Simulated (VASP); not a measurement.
# PaMnSi (P-6m2) in VASP: notebook, part 2 of 2

VASP 6.6.1.

**4. Relaxation of shape and atoms at fixed volume, LDA, collinear spin, ferromagnetic start (18.56 Å³/atom)**

This run uses another cell than the first one, of 18.56 Å³/atom.

The input, INCAR:

```
SYSTEM = PaMnSi
ALGO = Normal ; EDIFF = 1E-6
EDIFFG = -0.04 ; ENCUT = 600
IBRION = 2 ; ISIF = 4
ISMEAR = 0 ; ISPIN = 2
LASPH = .True. ; LCHARG = .False.
LMAXMIX = 6 ; LORBIT = 11
LREAL = .False. ; LWAVE = .False.
MAGMOM = 0.05 1.96 0 ; NELM = 150
NSW = 60 ; PREC = Accurate
SIGMA = 0.05
```

The input, KPOINTS:

```
k-points
0
Gamma
  6 6 4
  0 0 0
```

The input, POSCAR:

```
PaMnSi
1.0
    4.1353935265      0.0000000001      0.0000000000
   -2.0676967633      3.5813558486      0.0000000000
    0.0000000000      0.0000000000      3.7591230856
Pa Mn Si
1 1 1
Direct
    0.0000000000      0.0000000000      0.0000000000
    0.6666666667      0.3333333333      0.5000000000
    0.3333333333      0.6666666667      0.5000000000
```

Launch:

```console
> cat potpaw_LDA.64/Pa/POTCAR potpaw_LDA.64/Mn_pv/POTCAR potpaw_LDA.64/Si/POTCAR > POTCAR
> mpirun -np 1 vasp_std > vasp.out
```

Run time: 3 min. Hardware: 1 thread of AMD EPYC 9R45 (Zen 5), shared host; peak memory 0.2 GiB.

It converged, with:

```yaml
Free_energy: -27.4513 eV
Energy_gained_by_relaxing: 1.7 meV/atom
Ionic_steps: 3
Pressure_after_relaxing: -11.7 GPa
Net_moment: 1.77 μB per cell
Site_moments: Pa +0.04; Mn +1.61; Si -0.00 μB
Valence_electrons_inside_the_program's_atomic_spheres: Pa 10.64; Mn 11.86; Si 1.71
```

Stress tensor (GPa, compression positive):
```
-11.68   0.00   0.00
  0.00 -11.68   0.00
  0.00   0.00 -11.81
```

Step by step:
```tsv
step	energy change (eV)	largest force (eV/Å)	pressure (GPa)	volume (Å³)
1	0.0000	0.0000	-11.19	55.67
2	-0.0022	0.0000	-11.30	55.67
3	-0.0052	0.0000	-11.72	55.67
```

Final structure:
```
CELL_PARAMETERS angstrom
4.17397 0.00000 0.00000
-2.08698 3.61476 0.00000
0.00000 0.00000 3.68997
ATOMIC_POSITIONS crystal
Pa 0.00000 0.00000 0.00000
Mn 0.66667 0.33333 0.50000
Si 0.33333 0.66667 0.50000
```

Levels at points of the mesh, in eV from the Fermi level:
Spin up:
| k point | band 13 | band 14 | band 15 | band 16 | band 17 | band 18 | band 19 | band 20 |
| --- | --- | --- | --- | --- | --- | --- | --- | --- |
| (0.00, 0.00, 0.00) | -1.39 | -0.65 | -0.21 | -0.21 | 0.10 | 1.29 | 1.30 | 1.41 |
| (0.50, 0.00, 0.00) | -1.59 | -1.50 | -0.46 | 0.49 | 0.61 | 0.97 | 1.03 | 1.18 |
| (0.00, 0.00, 0.50) | -1.99 | -0.66 | 0.05 | 0.05 | 0.26 | 1.18 | 1.47 | 1.47 |
| (0.50, 0.00, 0.50) | -1.22 | -0.94 | -0.40 | -0.36 | 0.25 | 0.90 | 1.05 | 1.20 |
Spin down:
| k point | band 10 | band 11 | band 12 | band 13 | band 14 | band 15 | band 16 | band 17 | band 18 | band 19 |
| --- | --- | --- | --- | --- | --- | --- | --- | --- | --- | --- |
| (0.00, 0.00, 0.00) | -2.67 | -2.46 | -0.46 | -0.46 | -0.45 | 0.15 | 0.16 | 0.16 | 1.45 | 1.63 |
| (0.50, 0.00, 0.00) | -2.07 | -1.45 | -1.44 | -0.69 | -0.51 | -0.05 | 0.96 | 0.99 | 1.08 | 1.21 |
| (0.00, 0.00, 0.50) | -2.95 | -2.95 | -1.24 | -1.24 | 0.16 | 0.21 | 0.21 | 0.35 | 1.46 | 1.49 |
| (0.50, 0.00, 0.50) | -2.78 | -2.42 | -0.40 | -0.24 | -0.05 | 0.30 | 0.56 | 0.73 | 1.03 | 1.20 |

Caveat: the k points lie up to 0.43 Å⁻¹ apart in the final cell; spin-orbit coupling is left out, which moves the levels of the heavy elements.

**5. Single point, LDA, collinear spin, ferromagnetic start (17.63 Å³/atom)**

This run uses another cell than the first one, of 17.63 Å³/atom.

The input, INCAR:

```
PREC = Accurate ; ENCUT = 520
EDIFF = 1E-7 ; ISMEAR = 0
SIGMA = 0.05 ; LREAL = False
LASPH = True ; NELM = 150
ALGO = Normal ; ISIF = 2
LWAVE = False ; LCHARG = True
ISPIN = 2 ; MAGMOM = 0.05 1.84 0
LORBIT = 11 ; LMAXMIX = 6
LELF = True ; LVHAR = True
NBANDS = 26
```

The input, KPOINTS:

```
regular mesh
0
Gamma
  6 6 4
```

The input, POSCAR:

```
PaMnSi
1.0
    4.1480311034      0.0000000001      0.0000000000
   -2.0740155518      3.5923003112      0.0000000000
    0.0000000000      0.0000000000      3.5494399256
Pa Mn Si
1 1 1
Direct
    0.0000000000      0.0000000000      0.0000000000
    0.6666666667      0.3333333333      0.5000000000
    0.3333333333      0.6666666667      0.5000000000
```

Launch:

```console
> cat potpaw_LDA.64/Pa/POTCAR potpaw_LDA.64/Mn_pv/POTCAR potpaw_LDA.64/Si/POTCAR > POTCAR
> mpirun -np 1 vasp_std > vasp.out
```

It took 84 s on 1 thread of AMD EPYC 9R45 (Zen 5), shared host; peak memory 0.18 GiB.

It converged, with:

- Free energy: -27.6021 eV
- Pressure: -8.5 GPa
- Band gap on the k mesh: zero (filled and empty bands overlap)
- Net moment: 0.02 μB per cell
- Valence electrons inside the program's atomic spheres: Pa 10.78; Mn 11.93; Si 1.72

Stress tensor (GPa, compression positive):
```
-7.76  0.00  0.00
 0.00 -7.76  0.00
 0.00  0.00 -9.97
```

Levels at points of the mesh, in eV from the Fermi level:
Spin up:
```
           k point  band 11  band 12  band 13  band 14  band 15  band 16  band 17  band 18  band 19  band 20
(0.00, 0.00, 0.00)    -2.91    -0.95    -0.95    -0.69    -0.06    -0.06     0.34     1.60     1.63     1.63
(0.50, 0.00, 0.00)    -1.77    -1.60    -1.28    -1.03    -0.20     0.76     0.95     1.24     1.26     1.35
(0.00, 0.00, 0.50)    -3.34    -1.82    -1.82    -0.16     0.12     0.12     0.32     1.51     1.62     1.74
(0.50, 0.00, 0.50)    -2.64    -0.93    -0.81    -0.29    -0.04     0.23     0.32     1.08     1.26     1.39
```
Spin down:
```tsv
k point	band 13	band 14	band 15	band 16	band 17	band 18
(0.00, 0.00, 0.00)	-0.94	-0.69	-0.06	-0.06	0.34	1.60
(0.50, 0.00, 0.00)	-1.27	-1.02	-0.19	0.76	0.95	1.24
(0.00, 0.00, 0.50)	-1.81	-0.15	0.12	0.12	0.32	1.51
(0.50, 0.00, 0.50)	-0.80	-0.28	-0.04	0.24	0.32	1.08
```

Caveat: the k points lie up to 0.44 Å⁻¹ apart; the moments typed at the start vanished in this run; spin-orbit coupling is left out, which moves the levels of the heavy elements.

**6. Relaxation of shape and atoms at fixed volume, LDA, collinear spin, ferromagnetic start (17.63 Å³/atom)**

This run uses another cell than the first one, of 17.63 Å³/atom.

The input, INCAR:

```
ALGO     = Normal         # electronic algorithm
EDIFF    = 1E-6           # SCF threshold, eV
EDIFFG   = -0.04          # ionic threshold
ENCUT    = 600            # plane-wave cutoff, eV
GGA      = CA             # functional
IBRION   = 2              # ionic algorithm
ISIF     = 4              # what is computed and relaxed
ISMEAR   = 0              # smearing method
ISPIN    = 2              # spin polarisation
LASPH    = T              # aspherical terms in the spheres
LCHARG   = F              # write CHGCAR
LMAXMIX  = 6              # l up to which the mixer works
LORBIT   = 11             # projections on sites
LREAL    = F              # projectors in reciprocal space
LWAVE    = F              # write WAVECAR
MAGMOM   = 0.05 1.84 0    # initial moments
NELM     = 150            # most SCF steps
NSW      = 60             # ionic steps
PREC     = Accurate       # precision mode
SIGMA    = 0.05           # smearing width, eV
```

The input, KPOINTS:

```
k-points
0
Gamma
  6 6 4
```

The input, POSCAR:

```
PaMnSi
1.0
    4.1114747311      0.0000000001      0.0000000000
   -2.0557373656      3.5606415642      0.0000000000
    0.0000000000      0.0000000000      3.6128388274
Pa Mn Si
1 1 1
Direct
    0.0000000000      0.0000000000      0.0000000000
    0.6666666667      0.3333333333      0.5000000000
    0.3333333333      0.6666666667      0.5000000000
```

Potentials or basis: VASP PAW LDA potentials, release 64 (Pa, Mn_pv, Si).

Launch:

```console
> cat potpaw_LDA.64/Pa/POTCAR potpaw_LDA.64/Mn_pv/POTCAR potpaw_LDA.64/Si/POTCAR > POTCAR
> mpirun -np 1 vasp_std > vasp.out
```

Wall time 6.9 min (1 thread of AMD EPYC 9R45 (Zen 5), shared host); peak memory 0.21 GiB.

Results (log left out):

* Free energy: -27.6031 eV
* Energy gained by relaxing: 1.4 meV/atom
* Ionic steps: 3
* Pressure after relaxing: -7.8 GPa
* Net moment: 0.89 μB per cell
* Site moments: Pa -0.02; Mn +0.89; Si -0.01 μB
* Valence electrons inside the program's atomic spheres: Pa 10.78; Mn 11.93; Si 1.73

Stress tensor (GPa, compression positive):
```
-7.84  0.00  0.00
 0.00 -7.84  0.00
 0.00  0.00 -7.69
```

Step by step:
| step | energy change (eV) | largest force (eV/Å) | pressure (GPa) | volume (Å³) |
| --- | --- | --- | --- | --- |
| 1 | 0.0000 | 0.0000 | -7.99 | 52.89 |
| 2 | -0.0031 | 0.0000 | -7.82 | 52.89 |
| 3 | -0.0042 | 0.0000 | -7.79 | 52.89 |

Final structure:
```cif
data_structure
_symmetry_space_group_name_H-M 'P 1'
_symmetry_Int_Tables_number 1
_cell_length_a 4.1463
_cell_length_b 4.1463
_cell_length_c 3.5523
_cell_angle_alpha 90.000
_cell_angle_beta 90.000
_cell_angle_gamma 120.000
_cell_volume 52.89
loop_
_atom_site_label
_atom_site_type_symbol
_atom_site_fract_x
_atom_site_fract_y
_atom_site_fract_z
_atom_site_occupancy
Pa1 Pa 0.00000 0.00000 0.00000 1
Mn1 Mn 0.66667 0.33333 0.50000 1
Si1 Si 0.33333 0.66667 0.50000 1
```

Levels at points of the mesh, in eV from the Fermi level:
Spin up:
| k point | band 12 | band 13 | band 14 | band 15 | band 16 | band 17 | band 18 | band 19 |
| --- | --- | --- | --- | --- | --- | --- | --- | --- |
| (0.00, 0.00, 0.00) | -1.15 | -1.15 | -0.70 | -0.14 | -0.14 | 0.36 | 1.54 | 1.54 |
| (0.50, 0.00, 0.00) | -1.71 | -1.47 | -1.24 | -0.28 | 0.66 | 0.88 | 1.22 | 1.26 |
| (0.00, 0.00, 0.50) | -1.96 | -1.96 | -0.36 | 0.10 | 0.10 | 0.33 | 1.43 | 1.65 |
| (0.50, 0.00, 0.50) | -1.19 | -1.01 | -0.52 | -0.20 | -0.02 | 0.34 | 1.08 | 1.25 |
Spin down:
```tsv
k point	band 11	band 12	band 13	band 14	band 15	band 16	band 17	band 18	band 19	band 20
(0.00, 0.00, 0.00)	-2.71	-0.64	-0.64	-0.60	0.06	0.06	0.38	1.61	1.76	1.76
(0.50, 0.00, 0.00)	-1.62	-1.42	-0.96	-0.70	-0.09	0.92	1.08	1.30	1.31	1.40
(0.00, 0.00, 0.50)	-3.22	-1.57	-1.57	0.16	0.16	0.18	0.37	1.63	1.75	1.75
(0.50, 0.00, 0.50)	-2.61	-0.65	-0.48	-0.02	0.20	0.46	0.66	1.14	1.33	1.44
```

Caveat: the k points lie up to 0.44 Å⁻¹ apart in the final cell; spin-orbit coupling is left out, which moves the levels of the heavy elements.

**7. The runs side by side**

| task | cell | cutoff (eV) | gap on the mesh (eV) | pressure (GPa) | moment (μB) |
| --- | --- | --- | --- | --- | --- |
| single point | a = 3.976, b = 3.976, c = 4.282 Å, angles 90.0, 90.0, 120.0°, 3 atoms | 520 | none | -13.9 | 1.69 |
| relaxation of shape and atoms at fixed volume | relaxed from a = 4.135, b = 4.135, c = 3.759 Å, angles 90.0, 90.0, 120.0°, 3 atoms | 600 | none | -11.7 | 1.77 |
| relaxation of shape and atoms at fixed volume | relaxed from a = 4.111, b = 4.111, c = 3.613 Å, angles 90.0, 90.0, 120.0°, 3 atoms | 600 | none | -7.8 | 0.89 |

Alike in all rows: level LDA; potentials or basis VASP PAW LDA potentials, release 64 (Pa, Mn_pv, Si); spin collinear, ferromagnetic start; k mesh 6 × 6 × 4; smearing gaussian 0.05 eV.

Caveats: all runs use coarse meshes; spin-orbit coupling is left out, which moves the levels of the heavy elements.

Absolute energies hang on the potentials; compare differences alone.
